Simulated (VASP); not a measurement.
# TiPb3O (Pm-3m) in VASP: a series of runs

The runs below take TiPb3O through single point, relaxation of cell and atoms, with PBE.

Everything below comes from runs of VASP 6.6.1. Logs are shortened: lines on timing, memory, paths and dates and some standing lists are left out, and cuts for length are marked.

### 1 The cell of the first run

It takes space group Pm-3m (No. 221, cubic). The conventional cell has a = 4.934 Å, b = 4.934 Å, c = 4.934 Å, α = 90.00°, β = 90.00°, γ = 90.00°. Within 4.6 Å of Ti (site symmetry m-3m) lie 12 Pb at 3.49 Å and 8 O at 4.27 Å. Pb (site symmetry 4/mmm) has 2 O at 2.47 Å within 3.3 Å. O (site symmetry m-3m) has 6 Pb at 2.47 Å within 3.3 Å.

The cell was generated, and may not be a known phase.

### 2 Single point, PBE, collinear spin

Contents of INCAR:

```
SYSTEM = TiPb3O
  ALGO = Normal
  EDIFF = 1E-6
  ENCUT = 520
  GGA = PE
  ISIF = 2
  ISMEAR = 0
  ISPIN = 2
  KPAR = 2
  LASPH = .TRUE.
  LCHARG = .FALSE.
  LMAXMIX = 4
  LORBIT = 11
  LREAL = .FALSE.
  LWAVE = .FALSE.
  MAGMOM = 0.61 0 0 0 0
  NBANDS = 42
  NELM = 150
  PREC = Accurate
  SIGMA = 0.1
```

Contents of KPOINTS:

```
k-points
0
G
  8 8 8
  0 0 0
```

Contents of POSCAR:

```
TiPb3O
1.0
    4.9338290616      0.0000000000      0.0000000000
    0.0000000000      4.9338290616      0.0000000000
    0.0000000000      0.0000000000      4.9338290616
Ti Pb O
1 3 1
Direct
    0.0000000000      0.0000000000      0.0000000000
    0.0000000000      0.5000000000      0.5000000000
    0.5000000000      0.5000000000      0.0000000000
    0.5000000000      0.0000000000      0.5000000000
    0.5000000000      0.5000000000      0.5000000000
```

Potentials or basis: VASP PAW PBE potentials, release 64 (Ti_sv, Pb_d, O).

Started as:

```console
> cat potpaw_PBE.64/Ti_sv/POTCAR potpaw_PBE.64/Pb_d/POTCAR potpaw_PBE.64/O/POTCAR > POTCAR
> mpirun -np 2 vasp_std > vasp.out
```

OUTCAR:

```text
SYSTEM = TiPb3O
   EDIFF = 1E-6
   ENCUT = 520
   GGA = PE
   ISIF = 2
   ISMEAR = 0
   ISPIN = 2
   LASPH = .TRUE.
   LORBIT = 11
   LREAL = .FALSE.
   NELM = 150
   PREC = Accurate

 ion  position               nearest neighbor table
   1  0.000  0.000  0.000-   2 3.49   3 3.49   4 3.49   2 3.49   4 3.49   2 3.49   3 3.49   2 3.49
                             3 3.49   4 3.49   4 3.49   3 3.49
   2  0.000  0.500  0.500-   5 2.47   5 2.47   4 3.49   1 3.49   1 3.49   3 3.49   1 3.49   4 3.49
                             1 3.49   3 3.49   4 3.49   3 3.49   3 3.49   4 3.49
   3  0.500  0.500  0.000-   5 2.47   5 2.47   4 3.49   1 3.49   2 3.49   4 3.49   2 3.49   1 3.49
                             4 3.49   4 3.49   1 3.49   2 3.49   2 3.49   1 3.49
   4  0.500  0.000  0.500-   5 2.47   5 2.47   3 3.49   1 3.49   1 3.49   3 3.49   2 3.49   3 3.49
                             2 3.49   3 3.49   1 3.49   2 3.49   1 3.49   2 3.49
   5  0.500  0.500  0.500-   2 2.47   3 2.47   4 2.47   3 2.47   4 2.47   2 2.47

  LATTYP: Found a simple cubic cell.
 ALAT       =     4.9338290616

  Lattice vectors:

 A1 = (   4.9338290616,   0.0000000000,   0.0000000000)
 A2 = (   0.0000000000,   4.9338290616,   0.0000000000)
 A3 = (   0.0000000000,   0.0000000000,   4.9338290616)

Analysis of symmetry for initial positions (statically):
=====================================================================
 Subroutine PRICEL returns:
 Original cell was already a primitive cell.

 Routine SETGRP: Setting up the symmetry group for a
 simple cubic supercell.

 Subroutine GETGRP returns: Found 48 space group operations
 (whereof 48 operations were pure point group operations)
 out of a pool of 48 trial point group operations.

The static configuration has the point symmetry O_h .

Analysis of symmetry for dynamics (positions and initial velocities):
=====================================================================
 Subroutine PRICEL returns:
 Original cell was already a primitive cell.

 Routine SETGRP: Setting up the symmetry group for a
 simple cubic supercell.

 Subroutine GETGRP returns: Found 48 space group operations
 (whereof 48 operations were pure point group operations)
 out of a pool of 48 trial point group operations.

The dynamic configuration has the point symmetry O_h .

Analysis of structural, dynamic, and magnetic symmetry:
=====================================================================
 Subroutine PRICEL returns:
 Original cell was already a primitive cell.

 Routine SETGRP: Setting up the symmetry group for a
 simple cubic supercell.

 Subroutine GETGRP returns: Found 48 space group operations
 (whereof 48 operations were pure point group operations)
 out of a pool of 48 trial point group operations.

The overall configuration has the point symmetry O_h .

 Subroutine INISYM returns: Found 48 space group operations
 (whereof 48 operations are pure point group operations),
 and found     1 'primitive' translations

----------------------------------------------------------------------------------------

                                     Primitive cell

  volume of cell :     120.1026

  direct lattice vectors                    reciprocal lattice vectors
     4.933829062  0.000000000  0.000000000     0.202682336  0.000000000  0.000000000
     0.000000000  4.933829062  0.000000000     0.000000000  0.202682336  0.000000000
     0.000000000  0.000000000  4.933829062     0.000000000  0.000000000  0.202682336

  length of vectors
     4.933829062  4.933829062  4.933829062     0.202682336  0.202682336  0.202682336

  position of ions in fractional coordinates (direct lattice)
     0.000000000  0.000000000  0.000000000
     0.000000000  0.500000000  0.500000000
     0.500000000  0.500000000  0.000000000
     0.500000000  0.000000000  0.500000000
     0.500000000  0.500000000  0.500000000

  ion indices of the primitive-cell ions
   primitive index   ion index
                 1           1
                 2           2
                 3           3
                 4           4
                 5           5

----------------------------------------------------------------------------------------

 KPOINTS: k-points

Automatic generation of k-mesh.
 Grid dimensions read from file:
 generate k-points for:    8    8    8

 Generating k-lattice:

  Cartesian coordinates                     Fractional coordinates (reciprocal lattice)
     0.025335292  0.000000000  0.000000000     0.125000000  0.000000000  0.000000000
     0.000000000  0.025335292  0.000000000     0.000000000  0.125000000  0.000000000
     0.000000000  0.000000000  0.025335292     0.000000000  0.000000000  0.125000000

  Length of vectors
     0.025335292  0.025335292  0.025335292

  Shift w.r.t. Gamma in fractional coordinates (k-lattice)
     0.000000000  0.000000000  0.000000000

 Subroutine IBZKPT returns following result:
 ===========================================

 Found     35 irreducible k-points:

 Following reciprocal coordinates:
            Coordinates               Weight
  0.000000  0.000000  0.000000      1.000000
  0.125000  0.000000  0.000000      6.000000
  0.250000  0.000000  0.000000      6.000000
  0.375000  0.000000  0.000000      6.000000
  0.500000  0.000000  0.000000      3.000000
  0.125000  0.125000  0.000000     12.000000
[... 16 lines left out ...]
  0.375000  0.375000  0.125000     24.000000
  0.500000  0.375000  0.125000     24.000000
 [... further k-points ...]
   k-points           NKPTS =     35   k-points in BZ     NKDIM =     35   number of bands    NBANDS=     42
   number of dos      NEDOS =    301   number of ions     NIONS =      5
   total plane-waves  NPLWV =  64000
   dimension x,y,z NGX =    40 NGY =   40 NGZ =   40
   dimension x,y,z NGXF=    80 NGYF=   80 NGZF=   80
   ions per type =               1   3   1
   NGX,Y,Z   is equivalent  to a cutoff of  13.48, 13.48, 13.48 a.u.
   NGXF,Y,Z  is equivalent  to a cutoff of  26.96, 26.96, 26.96 a.u.
 SYSTEM =  TiPb3O
   PREC   = accura    normal or accurate (medium, high low for compatibility)
   ISTART =      0    job   : 0-new  1-cont  2-samecut
   ICHARG =      2    charge: 1-file 2-atom 10-const
   ISPIN  =      2    spin polarized calculation?
   LNONCOLLINEAR =      F non collinear calculations
   LSORBIT =      F    spin-orbit coupling
   LASPH  =      T    aspherical Exc in radial PAW
   ENCUT  =  520.0 eV  38.22 Ry    6.18 a.u.   9.17  9.17  9.17*2*pi/ulx,y,z
   NELM   =    150;   NELMIN=  2; NELMDL= -5     # of ELM steps
   EDIFF  = 0.1E-05   stopping-criterion for ELM
   LREAL  =      F    real-space projection
[... 7 lines left out ...]
   TEBEG  =    0.0;   TEEND  =   0.0 temperature during run
   PSTRESS=    0.0 pullay stress
   NELECT =      60.0000    total number of electrons
   NUPDOWN=      -1.0000    fix difference up-down
   EMIN   =  10.00;   EMAX   =-10.00  energy-range for DOS
   EFERMI =   0.00;   METHOD = LEGACY
   ISMEAR =     0;   SIGMA  =   0.10  broadening in eV -4-tet -1-fermi 0-gaus
   EFERMI_NEDOS =   21; number of points for ismear=-14 and -15
   IALGO  =     38    algorithm
   IMIX   =      4    mixing-type and parameters
     AMIX     =   0.40;   BMIX     =  1.00
     AMIX_MAG =   1.60;   BMIX_MAG =  1.00
  volume/ion in A,a.u.               =      24.02       162.10
  Fermi-wavevector in a.u.,A,eV,Ry     =   1.298996  2.454747 22.958343  1.687391
  Thomas-Fermi vector in A             =   2.430288
   LORBIT       =     11    0 simple, 1 ext, 2 COOP (PROOUT), +10 PAW based schemes
   GGA     = PE    functional components
   LHFCALC =     F    Hartree Fock is set to
   AEXX    =    0.0000 exact exchange contribution
   IVDW    =     0    specifies the selected vdW correction
   LEPSILON=     F    determine dielectric tensor
   LRPA    =     F    only Hartree local field effects (RPA)
 spin polarized calculation
 Gauss-broadening in eV      SIGMA  =   0.10
  energy-cutoff  :      520.00
  volume of cell :      120.10
 maximum number of plane-waves:      3256
 NGX is ok and might be reduce to    40

 number of electron      59.9999973 magnetization       0.0051337

 number of electron      59.9999973 magnetization      -0.0001253

 Free energy of the ion-electron system (eV)
  ---------------------------------------------------
  ext. energy  EPLUGINS =         0.00000000
  ---------------------------------------------------
  free energy    TOTEN  =       -23.33568924 eV

  energy without entropy =      -23.31700996  energy(sigma->0) =      -23.32634960

 E-fermi :   6.8303     XC(G=0): -10.3002

 val. band max:        6.8297241392   @ k =   0.3750   0.1250   0.1250
 cond. band min:       6.8407146409   @ k =   0.5000   0.2500   0.1250
 fundamental gap:      0.0109905017
 Fermi energy:         6.8303257085

 spin component 1

 k-point     1 :       0.0000    0.0000    0.0000
  band No.  band energies     occupation
      1     -50.9235      1.00000
      2     -27.1712      1.00000
      3     -27.1712      1.00000
      4     -27.1712      1.00000
      5     -12.1347      1.00000
      6     -10.0338      1.00000
[... 1069 lines left out ...]
     41      12.3708      0.00000
     42      12.8374      0.00000

 [... further k-points ...]

 spin component 2

 k-point     1 :       0.0000    0.0000    0.0000
  band No.  band energies     occupation
      1     -50.9235      1.00000
      2     -27.1713      1.00000
      3     -27.1713      1.00000
      4     -27.1713      1.00000
      5     -12.1347      1.00000
      6     -10.0338      1.00000
[... 1069 lines left out ...]
     41      12.3708      0.00000
     42      12.8374      0.00000

 [... further k-points ...]

------------------------ aborting loop because EDIFF is reached ----------------------------------------

  FORCE on cell =-STRESS in cart. coord.  units (eV):
  Direction    XX          YY          ZZ          XY          YZ          ZX
  --------------------------------------------------------------------------------------
  -------------------------------------------------------------------------------------
  Total       -0.7758655     -0.7758655     -0.7758655      0.0000000     -0.0000000      0.0000000
  in kB      -10.3501047    -10.3501047    -10.3501047      0.0000000     -0.0000000      0.0000000
  external PRESSURE =     -10.3501047 kB  Pullay stress =       0.0000000 kB

 VOLUME and BASIS-vectors are now :
 -----------------------------------------------------------------------------
  energy-cutoff  :      520.00
  volume of cell :      120.10
      direct lattice vectors                 reciprocal lattice vectors
     4.933829062  0.000000000  0.000000000     0.202682336  0.000000000  0.000000000
     0.000000000  4.933829062  0.000000000     0.000000000  0.202682336  0.000000000
     0.000000000  0.000000000  4.933829062     0.000000000  0.000000000  0.202682336

 POSITION                                       TOTAL-FORCE (eV/Angst)
 -----------------------------------------------------------------------------------
      0.00000      0.00000      0.00000         0.000000      0.000000      0.000000
      0.00000      2.46691      2.46691         0.000000      0.000000      0.000000
      2.46691      2.46691      0.00000         0.000000      0.000000      0.000000
      2.46691      0.00000      2.46691         0.000000      0.000000      0.000000
      2.46691      2.46691      2.46691         0.000000      0.000000      0.000000
 -----------------------------------------------------------------------------------
    total drift:                               -0.000000     -0.000000     -0.000000

  FREE ENERGIE OF THE ION-ELECTRON SYSTEM (eV)
  ---------------------------------------------------
  free  energy   TOTEN  =       -23.3356892352 eV

  energy  without entropy=      -23.3170099554  energy(sigma->0) =      -23.32634960

 total charge

# of ion       s       p       d       tot
------------------------------------------
    1        2.145   5.999   1.845   9.989
    2        1.380   0.709   9.838  11.927
    3        1.380   0.709   9.838  11.927
    4        1.380   0.709   9.838  11.927
    5        1.589   3.369   0.000   4.958
--------------------------------------------------
tot          7.873  11.496  31.359  50.728

 magnetization (x)

# of ion       s       p       d       tot
------------------------------------------
    1       -0.000   0.000  -0.000  -0.000
    2       -0.000   0.000   0.000   0.000
    3       -0.000   0.000   0.000   0.000
    4       -0.000   0.000   0.000   0.000
    5        0.000  -0.000   0.000   0.000
--------------------------------------------------
tot         -0.000   0.000  -0.000  -0.000
```

Wall time 2.5 min (2 MPI ranks of Intel Xeon 6975P-C (Granite Rapids), shared host); peak memory 0.46 GiB.

What came out:

```yaml
Free_energy: -23.3357 eV
Pressure: -1.0 GPa
Band_gap_on_the_k_mesh: zero (filled and empty bands overlap)
Net_moment: 0.00 μB per cell
Valence_electrons_inside_the_program's_atomic_spheres: Ti 9.99; Pb 11.93; O 4.96
```

Caveat: spin-orbit coupling is left out, which moves the levels of the heavy elements.

### 3 Relaxation of cell and atoms, PBE, collinear spin

This run uses another cell than the first one, of 24.78 Å³/atom.

Contents of INCAR:

```
  PREC = Accurate
  ENCUT = 600
  EDIFF = 1E-7
  ISMEAR = 0
  SIGMA = 0.1
  LREAL = False
  LASPH = True
  NELM = 150
  ALGO = Normal
  ISIF = 3
  LWAVE = False
  LCHARG = False
  ISPIN = 2
  MAGMOM = 0.61 0 0 0 0
  LORBIT = 11
  LMAXMIX = 4
  GGA = PE
  IBRION = 2
  NSW = 100
  EDIFFG = -0.01
  KPAR = 2
```

Contents of KPOINTS:

```
regular mesh
0
Gamma
  8 8 8
```

POSCAR, as its differences from that of step 2:

```diff
@@ -2,5 +2,5 @@
 1.0
-    4.9338290616      0.0000000000      0.0000000000
-    0.0000000000      4.9338290616      0.0000000000
-    0.0000000000      0.0000000000      4.9338290616
+    4.9852889300      0.0000000000      0.0000000000
+    0.0000000000      4.9852889300      0.0000000000
+    0.0000000000      0.0000000000      4.9852889300
 Ti Pb O
```

Potentials or basis: VASP PAW PBE potentials, release 64 (Ti_sv, Pb_d, O).

Started as:

```console
> cat potpaw_PBE.64/Ti_sv/POTCAR potpaw_PBE.64/Pb_d/POTCAR potpaw_PBE.64/O/POTCAR > POTCAR
> mpirun -np 2 vasp_std > vasp.out
```

It took 5.2 min on 2 MPI ranks of Intel Xeon 6975P-C (Granite Rapids), shared host; peak memory 0.49 GiB.

It converged, with:

```
Free energy                                           : -23.3460 eV
Relaxed volume                                        : 23.60 Å³/atom
Relaxed cell                                          : a = 4.905 Å, b = 4.905 Å, c = 4.905 Å, α = 90.00°, β = 90.00°, γ = 90.00°
Space group after relaxing (to 0.1 Å)                 : Pm-3m (No. 221)
Energy gained by relaxing                             : 10.1 meV/atom
Ionic steps                                           : 3
Pressure after relaxing                               : 0.0 GPa
Band gap on the k mesh                                : zero (filled and empty bands overlap)
Net moment                                            : 0.00 μB per cell
Valence electrons inside the program's atomic spheres : Ti 9.99; Pb 11.94; O 4.97
```

Step by step:
```
step  energy change (eV)  largest force (eV/Å)  pressure (GPa)  volume (Å³)
   1              0.0000                0.0000           -2.60       123.90
   2             -0.0481                0.0000            0.61       116.83
   3             -0.0503                0.0000            0.01       117.99
```

Final structure:
```
CELL_PARAMETERS angstrom
4.90469 0.00000 0.00000
0.00000 4.90469 0.00000
0.00000 0.00000 4.90469
ATOMIC_POSITIONS crystal
Ti 0.00000 0.00000 0.00000
Pb 0.00000 0.50000 0.50000
Pb 0.50000 0.50000 0.00000
Pb 0.50000 0.00000 0.50000
O 0.50000 0.50000 0.50000
```

Levels at points of the mesh, in eV from the Fermi level:
Spin up:
| k point | band 26 | band 27 | band 28 | band 29 | band 30 | band 31 | band 32 | band 33 | band 34 | band 35 |
| --- | --- | --- | --- | --- | --- | --- | --- | --- | --- | --- |
| (0.00, 0.00, 0.00) | -5.29 | -0.21 | -0.21 | -0.21 | 0.26 | 0.26 | 0.26 | 0.41 | 0.41 | 1.90 |
| (0.50, 0.00, 0.00) | -2.12 | -1.12 | -0.64 | -0.63 | -0.63 | 0.06 | 0.06 | 0.27 | 0.75 | 2.75 |
| (0.50, 0.50, 0.00) | -1.57 | -1.57 | -0.92 | -0.92 | 0.40 | 0.40 | 0.41 | 0.43 | 0.59 | 2.04 |
| (0.50, 0.50, 0.50) | -3.21 | -1.44 | -1.44 | -1.44 | -0.19 | 0.04 | 0.57 | 0.57 | 0.82 | 0.82 |
Spin down:
```tsv
k point	band 28	band 29	band 30	band 31	band 32	band 33
(0.00, 0.00, 0.00)	-0.21	-0.21	0.26	0.26	0.26	0.41
(0.50, 0.00, 0.00)	-0.64	-0.63	-0.63	0.06	0.06	0.27
(0.50, 0.50, 0.00)	-0.92	-0.92	0.40	0.40	0.41	0.43
(0.50, 0.50, 0.50)	-1.44	-1.44	-0.19	0.04	0.57	0.57
```

Caveat: spin-orbit coupling is left out, which moves the levels of the heavy elements.
